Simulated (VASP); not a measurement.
TiH, 4 atoms in the cell. The typed cell holds 4 atoms: a = 2.952 Å, b = 2.952 Å, c = 4.576 Å, α = 90.00°, β = 90.00°, γ = 90.00°. 

- Program: VASP 6.6.1
- Task: single point
- Functional: PBEsol
- Potentials or basis: VASP PAW PBE potentials, release 64 (Ti_sv, H)
- Cutoff: 500 eV
- k mesh: 5 × 5 × 4
- Occupations: methfessel-paxton, width 0.1 eV
- Spin: no spin polarisation
- Dipole correction: no
- Further INCAR settings: ALGO = Normal; EDIFF = 1e-06; NBANDS = 21

Potentials or basis: VASP PAW PBE potentials, release 64 (Ti_sv, H).

The run is started by

```sh
$ cat potpaw_PBE.64/Ti_sv/POTCAR potpaw_PBE.64/H/POTCAR > POTCAR
$ mpirun -np 1 vasp_std > vasp.out
```

Hardware: 1 thread of Intel Xeon 8259CL (shared host).

How long does it take, and how much memory?

Run time: 55 s on 1 thread of Intel Xeon 8259CL, with other jobs on the host, peak memory 0.17 GiB. Counts: scf iterations 14, k points 51.
